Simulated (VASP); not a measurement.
YN:

```xyz
2
Lattice="0.0000 2.6480 2.6480 2.6480 0.0000 2.6480 2.6480 2.6480 0.0000" Properties=species:S:1:pos:R:3 pbc="T T T"
Y     0.0000    0.0000    0.0000
N     1.3240    1.3240    1.3240
```

Base run:

- Program: VASP 6.6.1
- Functional: PBE
- Potentials or basis: VASP PAW PBE potentials, release 64 (Y_sv, N)
- Cutoff: 600 eV
- k mesh: 9 × 9 × 9
- Occupations: gaussian, width 0.02 eV
- Spin: no spin polarisation

Its results: band gap on the k mesh 2.08 eV (least direct gap 2.32 eV); pressure -1.3 GPa.

Task: The run is repeated on the same cell with these changes: functional from PBE to RPBE. What comes out?

Result: Band gap on the k mesh 2.19 eV (least direct gap 2.40 eV); pressure 1.1 GPa.

RPBE binds less tightly than PBE, so the same cell stands under more pressure.

Caveats: an odd mesh through Γ misses points on the zone boundary, where band edges can lie; the PAW data sets were made with another functional, which shifts forces and pressure a little (at least some runs).

Wall-clock times with 2 atoms in the input: PBE single point, 16 s; RPBE single point, 19 s. They ran on one MPI rank of Intel Xeon Platinum 8559C (Emerald Rapids). Launch command: `mpirun -np 1 vasp_std > vasp.out`. This isn't a like-for-like benchmark. The hosts were shared, so the times are rough.
